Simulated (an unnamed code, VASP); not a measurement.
## One calculation of TiO2, two programs

```
Ti O
1.0
     4.63994    0.00000    0.00000
     0.00000    4.63994    0.00000
     0.00000    0.00000    3.00672
Ti O
2 4
Direct
  0.00000 0.00000 0.00000
  0.50000 0.50000 0.50000
  0.30567 0.30567 0.00000
  0.19433 0.80567 0.50000
  0.69433 0.69433 0.00000
  0.80567 0.19433 0.50000
```

Alike in both runs: functional PBE; k mesh 6 × 6 × 10; occupations gaussian, width 0.02 eV; no spin polarisation; Hubbard terms Ti d U = 4.0 eV.

The unnamed code relaxed the structure, and its values are those at the end. VASP's run is a single point on that final structure, the one shown.

```csv
,VASP,unnamed code
version,VASP 6.6.1,unnamed code
potentials or method,"VASP PAW PBE potentials, release 64 (Ti_sv, O)","scalar-relativistic, plane waves, PAW"
plane-wave cutoff (eV),520,420
valence electrons in the cell,48,48
```

VASP gave:

- gap on the k mesh at the Fermi level (eV): 2.31
- least direct gap on the mesh (eV): 2.31
- pressure (GPa): 4.0
- rms of the force components (eV/Å): 0.071

**Question.** What did the unnamed code give for the same quantities?

**Answer.** gap on the k mesh at the Fermi level (eV): 2.26; least direct gap on the mesh (eV): 2.30; pressure (GPa): 0.0; rms of the force components (eV/Å): 0.002.

The programs project onto different local orbitals, so the same U acts differently, and such runs can settle in different states.

Cost of the runs:

- unnamed code: 6 s of wall time on 2 threads of an Intel Xeon 6975P-C (Granite Rapids), started by `dft run input.yaml --threads 2 --pin off --max-ram 5120MiB --backend cpu --events-out ev --progress --plain --runs-dir out`.

Each time is that of a single run on a host shared with other jobs, which can slow it. The unnamed code's time covers its whole relaxation, of 2 steps. The unnamed code was a development build. These times show the scale of the cost.
